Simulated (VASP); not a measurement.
# LiPr3N2 (I4/mmm) in VASP: further runs

The runs below take LiPr3N2 through single point, with PBE.

All numbers are computed with VASP 6.6.1; they aren't measurements. Logs are shortened: lines on timing, memory, paths and dates and some standing lists are left out, and cuts for length are marked.

**1. The cell of the first run**

The structure is tetragonal, space group I4/mmm (No. 139). The conventional cell has a = 6.655 Å, b = 6.655 Å, c = 8.715 Å, α = 90.00°, β = 90.00°, γ = 90.00°. Within 4.4 Å of Li (site symmetry 4/mmm) lie 6 Pr at 3.33 to 4.36 Å and 8 N at 3.98 Å. Pr (site symmetry mmm) has 2 N at 2.18 Å within 2.9 Å. Within 4.4 Å of Pr (site symmetry 4/mmm) lie 4 Pr at 3.33 Å and 8 N at 3.98 Å and 2 Li at 4.36 Å. N (site symmetry -4m2) has 2 Pr at 2.18 Å within 2.9 Å.

The cell was generated, and may not be a known phase.

**2. Single point, PBE**

File INCAR:

```
SYSTEM = LiPr3N2
PREC = Accurate
ENCUT = 750
EDIFF = 1E-6
ISMEAR = 0
SIGMA = 0.2
LREAL = .False.
LASPH = .True.
NELM = 200
ALGO = Normal
ISIF = 2
LWAVE = .False.
LCHARG = .False.
GGA = PE
NBANDS = 32
GGA_COMPAT = .False.
LMAXMIX = 6
```

File KPOINTS:

```
Automatic mesh
0
Gamma
  4 4 4
  0 0 0
```

File POSCAR:

```
LiPr3N2
1.0
   -3.3275165570      3.3275165570      4.3574450956
    3.3275165570     -3.3275165570      4.3574450956
    3.3275165570      3.3275165570     -4.3574450956
Li Pr N
1 3 2
Direct
    0.0000000000      0.0000000000      0.0000000000
    0.5000000000      0.0000000000      0.5000000000
    0.0000000000      0.5000000000      0.5000000000
    0.5000000000      0.5000000000      0.0000000000
    0.7500000000      0.2500000000      0.5000000000
    0.2500000000      0.7500000000      0.5000000000
```

Potentials or basis: VASP PAW PBE potentials, release 64 (Li_sv, Pr_3, N), 4f in core.

On the command line:

```bash
cat potpaw_PBE.64/Li_sv/POTCAR potpaw_PBE.64/Pr_3/POTCAR potpaw_PBE.64/N/POTCAR > POTCAR
mpirun -np 1 vasp_std > vasp.out
```

OUTCAR:

```text
SYSTEM = LiPr3N2
   PREC = Accurate
   ENCUT = 750
   EDIFF = 1E-6
   ISMEAR = 0
   LREAL = .False.
   LASPH = .True.
   NELM = 200
   ISIF = 2
   GGA = PE

 ion  position               nearest neighbor table
   1  0.000  0.000  0.000-
   2  0.500  0.000  0.500-   5 2.18   6 2.18   4 3.33   4 3.33
   3  0.000  0.500  0.500-   5 2.18   6 2.18   4 3.33   4 3.33
   4  0.500  0.500  0.000-   2 3.33   3 3.33   2 3.33   3 3.33
   5  0.750  0.250  0.500-   2 2.18   3 2.18
   6  0.250  0.750  0.500-   2 2.18   3 2.18

  LATTYP: Found a body centered tetragonal cell.
 ALAT       =     6.6550331140
 C/A-ratio  =     1.3095186819

  Lattice vectors:

 A1 = (  -3.3275165570,   3.3275165570,   4.3574450956)
 A2 = (   3.3275165570,  -3.3275165570,   4.3574450956)
 A3 = (   3.3275165570,   3.3275165570,  -4.3574450956)

Analysis of symmetry for initial positions (statically):
=====================================================================
 Subroutine PRICEL returns:
 Original cell was already a primitive cell.

 Routine SETGRP: Setting up the symmetry group for a
 body centered tetragonal supercell.

 Subroutine GETGRP returns: Found 16 space group operations
 (whereof 16 operations were pure point group operations)
 out of a pool of 16 trial point group operations.

The static configuration has the point symmetry D_4h.

Analysis of symmetry for dynamics (positions and initial velocities):
=====================================================================
 Subroutine PRICEL returns:
 Original cell was already a primitive cell.

 Routine SETGRP: Setting up the symmetry group for a
 body centered tetragonal supercell.

 Subroutine GETGRP returns: Found 16 space group operations
 (whereof 16 operations were pure point group operations)
 out of a pool of 16 trial point group operations.

The dynamic configuration has the point symmetry D_4h.

 Subroutine INISYM returns: Found 16 space group operations
 (whereof 16 operations are pure point group operations),
 and found     1 'primitive' translations

----------------------------------------------------------------------------------------

                                     Primitive cell

  volume of cell :     192.9889

  direct lattice vectors                    reciprocal lattice vectors
    -3.327516557  3.327516557  4.357445096     0.000000000  0.150262213  0.114746139
     3.327516557 -3.327516557  4.357445096     0.150262213  0.000000000  0.114746139
     3.327516557  3.327516557 -4.357445096     0.150262213  0.150262213  0.000000000

  length of vectors
     6.413428150  6.413428150  6.413428150     0.189064563  0.189064563  0.212502859

  position of ions in fractional coordinates (direct lattice)
     0.000000000  0.000000000  0.000000000
     0.500000000  0.000000000  0.500000000
     0.000000000  0.500000000  0.500000000
     0.500000000  0.500000000  0.000000000
     0.750000000  0.250000000  0.500000000
     0.250000000  0.750000000  0.500000000

  ion indices of the primitive-cell ions
   primitive index   ion index
                 1           1
                 2           2
                 3           3
                 4           4
                 5           5
                 6           6

----------------------------------------------------------------------------------------

 KPOINTS: Automatic mesh

Automatic generation of k-mesh.
 Grid dimensions read from file:
 generate k-points for:    4    4    4

 Generating k-lattice:

  Cartesian coordinates                     Fractional coordinates (reciprocal lattice)
     0.000000000  0.037565553  0.028686535     0.250000000 -0.000000000  0.000000000
     0.037565553  0.000000000  0.028686535    -0.000000000  0.250000000  0.000000000
     0.037565553  0.037565553  0.000000000     0.000000000  0.000000000  0.250000000

  Length of vectors
     0.047266141  0.047266141  0.053125715

  Shift w.r.t. Gamma in fractional coordinates (k-lattice)
     0.000000000  0.000000000  0.000000000

 Subroutine IBZKPT returns following result:
 ===========================================

 Found     13 irreducible k-points:

 Following reciprocal coordinates:
            Coordinates               Weight
  0.000000  0.000000  0.000000      1.000000
  0.250000 -0.000000  0.000000      8.000000
  0.500000 -0.000000  0.000000      4.000000
  0.250000  0.250000  0.000000      8.000000
  0.500000  0.250000  0.000000     16.000000
 -0.250000  0.250000  0.000000      4.000000
  0.500000  0.500000  0.000000      2.000000
  0.250000  0.250000  0.250000      2.000000
 -0.250000  0.250000  0.250000      4.000000
  0.500000  0.500000  0.250000      4.000000
 -0.250000  0.500000  0.250000      8.000000
 -0.250000 -0.250000  0.250000      2.000000
  0.500000  0.500000  0.500000      1.000000
   k-points           NKPTS =     13   k-points in BZ     NKDIM =     13   number of bands    NBANDS=     32
   number of dos      NEDOS =    301   number of ions     NIONS =      6
   total plane-waves  NPLWV = 216000
   dimension x,y,z NGX =    60 NGY =   60 NGZ =   60
   dimension x,y,z NGXF=   120 NGYF=  120 NGZF=  120
   ions per type =               1   3   2
   NGX,Y,Z   is equivalent  to a cutoff of  15.55, 15.55, 15.55 a.u.
   NGXF,Y,Z  is equivalent  to a cutoff of  31.11, 31.11, 31.11 a.u.
 SYSTEM =  LiPr3N2
   PREC   = accura    normal or accurate (medium, high low for compatibility)
   ISTART =      0    job   : 0-new  1-cont  2-samecut
   ICHARG =      2    charge: 1-file 2-atom 10-const
   ISPIN  =      1    spin polarized calculation?
   LNONCOLLINEAR =      F non collinear calculations
   LSORBIT =      F    spin-orbit coupling
   LASPH  =      T    aspherical Exc in radial PAW
   ENCUT  =  750.0 eV  55.12 Ry    7.42 a.u.  14.32 14.32 14.32*2*pi/ulx,y,z
   NELM   =    200;   NELMIN=  2; NELMDL= -5     # of ELM steps
   EDIFF  = 0.1E-05   stopping-criterion for ELM
   LREAL  =      F    real-space projection
   EDIFFG = 0.1E-04   stopping-criterion for IOM
   NSW    =      0    number of steps for IOM
   IBRION =     -1    ionic relax: 0-MD 1-quasi-New 2-CG
   NFREE  =      0    steps in history (QN), initial steepest desc. (CG)
   ISIF   =      2    stress and relaxation
   ISYM   =      2    0-nonsym 1-usesym 2-fastsym
   POTIM  = 0.5000    time-step for ionic-motion
   TEBEG  =    0.0;   TEEND  =   0.0 temperature during run
   PSTRESS=    0.0 pullay stress
   NELECT =      46.0000    total number of electrons
   NUPDOWN=      -1.0000    fix difference up-down
   EMIN   =  10.00;   EMAX   =-10.00  energy-range for DOS
   EFERMI =   0.00;   METHOD = LEGACY
   ISMEAR =     0;   SIGMA  =   0.20  broadening in eV -4-tet -1-fermi 0-gaus
   EFERMI_NEDOS =   21; number of points for ismear=-14 and -15
   IALGO  =     38    algorithm
   IMIX   =      4    mixing-type and parameters
     AMIX     =   0.40;   BMIX     =  1.00
     AMIX_MAG =   1.60;   BMIX_MAG =  1.00
  volume/ion in A,a.u.               =      32.16       217.06
  Fermi-wavevector in a.u.,A,eV,Ry     =   1.015040  1.918148 14.018177  1.030307
  Thomas-Fermi vector in A             =   2.148303
   LORBIT       =      0    0 simple, 1 ext, 2 COOP (PROOUT), +10 PAW based schemes
   GGA     = PE    functional components
   LHFCALC =     F    Hartree Fock is set to
   AEXX    =    0.0000 exact exchange contribution
   IVDW    =     0    specifies the selected vdW correction
   LEPSILON=     F    determine dielectric tensor
   LRPA    =     F    only Hartree local field effects (RPA)
 non-spin polarized calculation
 Gauss-broadening in eV      SIGMA  =   0.20
  energy-cutoff  :      750.00
  volume of cell :      192.99
 maximum number of plane-waves:      9041
 NGX is ok and might be reduce to    60

 number of electron      46.0000002 magnetization

 Free energy of the ion-electron system (eV)
  ---------------------------------------------------
  ext. energy  EPLUGINS =         0.00000000
  ---------------------------------------------------
  free energy    TOTEN  =       -28.18696643 eV

  energy without entropy =      -28.07305090  energy(sigma->0) =      -28.13000866

 E-fermi :   1.3563     XC(G=0):  -7.9937

 val. band max:        1.2627798979   @ k =   0.5000   0.5000   0.2500
 cond. band min:       1.3822024633   @ k =   0.2500   0.2500   0.0000
 fundamental gap:      0.1194225654
 Fermi energy:         1.3563065405

 k-point     1 :       0.0000    0.0000    0.0000
  band No.  band energies     occupation
      1     -46.2076      2.00000
      2     -36.0618      2.00000
      3     -34.3274      2.00000
      4     -34.3163      2.00000
      5     -18.2307      2.00000
      6     -18.1467      2.00000
[... 24 lines left out ...]
     31       3.9617      0.00000
     32       4.9839      0.00000

 k-point     2 :       0.2500   -0.0000    0.0000
  band No.  band energies     occupation
      1     -46.2076      2.00000
      2     -36.0605      2.00000
      3     -34.3270      2.00000
      4     -34.3188      2.00000
      5     -18.2306      2.00000
      6     -18.1457      2.00000
[... 24 lines left out ...]
     31       4.6423      0.00000
     32       5.1046      0.00000

 k-point     3 :       0.5000   -0.0000    0.0000
  band No.  band energies     occupation
      1     -46.2076      2.00000
      2     -36.0593      2.00000
      3     -34.3261      2.00000
      4     -34.3219      2.00000
      5     -18.2308      2.00000
      6     -18.1446      2.00000
[... 24 lines left out ...]
     31       3.3932      0.00000
     32       5.1037      0.00000

 k-point     4 :       0.2500    0.2500    0.0000
  band No.  band energies     occupation
      1     -46.2076      2.00000
      2     -36.0593      2.00000
      3     -34.3248      2.00000
      4     -34.3232      2.00000
      5     -18.2308      2.00000
      6     -18.0387      2.00000
[... 24 lines left out ...]
     31       4.4931      0.00000
     32       4.5486      0.00000

 k-point     5 :       0.5000    0.2500    0.0000
  band No.  band energies     occupation
      1     -46.2076      2.00000
      2     -36.0581      2.00000
      3     -34.3302      2.00000
      4     -34.3198      2.00000
      5     -18.2285      2.00000
      6     -18.0363      2.00000
[... 24 lines left out ...]
     31       3.6940      0.00000
     32       3.9377      0.00000

 k-point     6 :      -0.2500    0.2500    0.0000
  band No.  band energies     occupation
      1     -46.2076      2.00000
      2     -36.0593      2.00000
      3     -34.3303      2.00000
      4     -34.3176      2.00000
      5     -18.2281      2.00000
      6     -18.0381      2.00000
[... 24 lines left out ...]
     31       3.9555      0.00000
     32       4.5079      0.00000

 k-point     7 :       0.5000    0.5000    0.0000
  band No.  band energies     occupation
      1     -46.2076      2.00000
      2     -36.0568      2.00000
      3     -34.3332      2.00000
      4     -34.3189      2.00000
      5     -18.2255      2.00000
      6     -17.9064      2.00000
[... 24 lines left out ...]
     31       3.4129      0.00000
     32       3.5804      0.00000

 k-point     8 :       0.2500    0.2500    0.2500
  band No.  band energies     occupation
      1     -46.2076      2.00000
      2     -36.0568      2.00000
      3     -34.3261      2.00000
      4     -34.3261      2.00000
      5     -18.2256      2.00000
      6     -17.9061      2.00000
[... 24 lines left out ...]
     31       3.2857      0.00000
     32       3.2857      0.00000

 k-point     9 :      -0.2500    0.2500    0.2500
  band No.  band energies     occupation
      1     -46.2076      2.00000
      2     -36.0593      2.00000
      3     -34.3314      2.00000
      4     -34.3165      2.00000
      5     -18.2319      2.00000
      6     -18.1447      2.00000
[... 24 lines left out ...]
     31       3.6054      0.00000
     32       3.8284      0.00000

 k-point    10 :       0.5000    0.5000    0.2500
  band No.  band energies     occupation
      1     -46.2076      2.00000
      2     -36.0593      2.00000
      3     -34.3319      2.00000
      4     -34.3160      2.00000
      5     -18.2356      2.00000
      6     -18.0394      2.00000
[... 24 lines left out ...]
     31       3.7191      0.00000
     32       4.3307      0.00000

 k-point    11 :      -0.2500    0.5000    0.2500
  band No.  band energies     occupation
      1     -46.2076      2.00000
      2     -36.0605      2.00000
      3     -34.3292      2.00000
      4     -34.3166      2.00000
      5     -18.2378      2.00000
      6     -18.1471      2.00000
[... 24 lines left out ...]
     31       4.0398      0.00000
     32       4.9827      0.00000

 k-point    12 :      -0.2500   -0.2500    0.2500
  band No.  band energies     occupation
      1     -46.2076      2.00000
      2     -36.0617      2.00000
      3     -34.3234      2.00000
      4     -34.3202      2.00000
      5     -18.2361      2.00000
      6     -18.1480      2.00000
[... 24 lines left out ...]
     31       4.8473      0.00000
     32       5.0132      0.00000

 k-point    13 :       0.5000    0.5000    0.5000
  band No.  band energies     occupation
      1     -46.2076      2.00000
      2     -36.0617      2.00000
      3     -34.3306      2.00000
      4     -34.3131      2.00000
      5     -18.2455      2.00000
      6     -18.1495      2.00000
[... 24 lines left out ...]
     31       3.7966      0.00000
     32       4.7210      0.00000

------------------------ aborting loop because EDIFF is reached ----------------------------------------

  FORCE on cell =-STRESS in cart. coord.  units (eV):
  Direction    XX          YY          ZZ          XY          YZ          ZX
  --------------------------------------------------------------------------------------
  -------------------------------------------------------------------------------------
  Total        0.2552875      0.2552875      0.0659008      0.0000000     -0.0000000      0.0000000
  in kB        2.1193748      2.1193748      0.5471030      0.0000000     -0.0000000      0.0000000
  external PRESSURE =       1.5952842 kB  Pullay stress =       0.0000000 kB

 VOLUME and BASIS-vectors are now :
 -----------------------------------------------------------------------------
  energy-cutoff  :      750.00
  volume of cell :      192.99
      direct lattice vectors                 reciprocal lattice vectors
    -3.327516557  3.327516557  4.357445096     0.000000000  0.150262213  0.114746139
     3.327516557 -3.327516557  4.357445096     0.150262213  0.000000000  0.114746139
     3.327516557  3.327516557 -4.357445096     0.150262213  0.150262213  0.000000000

 POSITION                                       TOTAL-FORCE (eV/Angst)
 -----------------------------------------------------------------------------------
      0.00000      0.00000      0.00000         0.000000     -0.000000      0.000000
      0.00000      3.32752      0.00000         0.000000     -0.000000      0.000000
      3.32752      0.00000      0.00000         0.000000     -0.000000      0.000000
      0.00000      0.00000      4.35745         0.000000     -0.000000      0.000000
     -0.00000      3.32752      2.17872        -0.000000     -0.000000      0.000000
      3.32752     -0.00000      2.17872        -0.000000      0.000000     -0.000000
 -----------------------------------------------------------------------------------
    total drift:                               -0.000000     -0.000000      0.000000

  FREE ENERGIE OF THE ION-ELECTRON SYSTEM (eV)
  ---------------------------------------------------
  free  energy   TOTEN  =       -28.1869664292 eV

  energy  without entropy=      -28.0730508986  energy(sigma->0) =      -28.13000866
```

Wall time 3.1 min (1 thread of Intel Xeon Platinum 8488C (Sapphire Rapids), shared host); peak memory 0.56 GiB.

Results:

| Property | Result |
| --- | --- |
| Free energy | -28.1870 eV |
| Pressure | 0.2 GPa |
| Band gap on the k mesh | zero (bands 23 and 24 overlap by 0.94 eV) |

Caveat: spin-orbit coupling is left out, which moves the levels of the heavy elements; the 4f electrons are frozen in the core, so they carry no moment and show no levels; the run has no spin polarisation. With open d or f shells a metallic result of PBE can be an artefact of self-interaction; +U or a hybrid may open a gap.

**3. Single point, PBE**

This run uses another cell than the first one, of 24.25 Å³/atom.

File INCAR:

```
SYSTEM = LiPr3N2
PREC = Accurate ; ENCUT = 750
EDIFF = 1E-6 ; ISMEAR = 0
SIGMA = 0.1 ; LREAL = .FALSE.
LASPH = .TRUE. ; NELM = 200
ALGO = Normal ; ISIF = 2
LWAVE = .FALSE. ; LCHARG = .FALSE.
GGA = PE ; NBANDS = 32
GGA_COMPAT = .FALSE. ; LMAXMIX = 6
```

File KPOINTS:

```
regular mesh
0
G
  6 6 6
  0 0 0
```

File POSCAR:

```
LiPr3N2
1.0
   -2.4541750204      2.4541750204      6.0401230365
    2.4541750204     -2.4541750204      6.0401230365
    2.4541750204      2.4541750204     -6.0401230365
Li Pr N
1 3 2
Direct
    0.0000000000      0.0000000000      0.0000000000
    0.7500000000      0.2500000000      0.5000000000
    0.2500000000      0.7500000000      0.5000000000
    0.5000000000      0.5000000000      0.0000000000
    0.6971124966      0.6971124966      0.0000000000
    0.3028875034      0.3028875034      0.0000000000
```

Potentials or basis: VASP PAW PBE potentials, release 64 (Li_sv, Pr_3, N), 4f in core.

On the command line:

```bash
cat potpaw_PBE.64/Li_sv/POTCAR potpaw_PBE.64/Pr_3/POTCAR potpaw_PBE.64/N/POTCAR > POTCAR
mpirun -np 1 vasp_std > vasp.out
```

Run time: 7.5 min. Hardware: 1 thread of Intel Xeon Platinum 8488C (Sapphire Rapids), shared host; peak memory 0.67 GiB.

The run converged. Its results:

```
Free energy            : -37.0593 eV
Pressure               : 0.0 GPa
Largest force          : 0.060 eV/Å
Band gap on the k mesh : zero (bands 23 and 24 overlap by 0.33 eV)
```

Forces on the atoms (eV/Å):
```
Li   0.000  0.000  0.000
Pr   0.000  0.000  0.000
Pr   0.000  0.000  0.000
Pr   0.000  0.000  0.000
N    0.000  0.000  0.060
N    0.000  0.000 -0.060
```

Stress tensor (GPa, compression positive):
```
 0.10  0.00  0.00
 0.00  0.10  0.00
 0.00  0.00 -0.10
```

Levels at points of the mesh, in eV from the Fermi level:
| k point | band 20 | band 21 | band 22 | band 23 | band 24 | band 25 | band 26 | band 27 |
| --- | --- | --- | --- | --- | --- | --- | --- | --- |
| (0.00, 0.00, 0.00) | -1.95 | -1.80 | -1.80 | -0.35 | 0.46 | 2.03 | 2.03 | 2.53 |
| (0.50, 0.00, 0.00) | -1.95 | -1.92 | -1.20 | -0.43 | 0.34 | 0.38 | 1.94 | 2.43 |
| (0.50, 0.50, 0.00) | -2.84 | -1.88 | -0.79 | -0.07 | 0.52 | 0.98 | 1.49 | 1.77 |
| (0.50, 0.50, 0.50) | -1.65 | -1.32 | -1.32 | -0.35 | -0.24 | -0.01 | 2.24 | 2.43 |

Caveat: spin-orbit coupling is left out, which moves the levels of the heavy elements; the 4f electrons are frozen in the core, so they carry no moment and show no levels; the run has no spin polarisation. Spin polarisation is off, so any magnetic state and its effect on volume and gap are missing.

The gap in the log of VASP goes by the Fermi energy; the results here count the filled bands.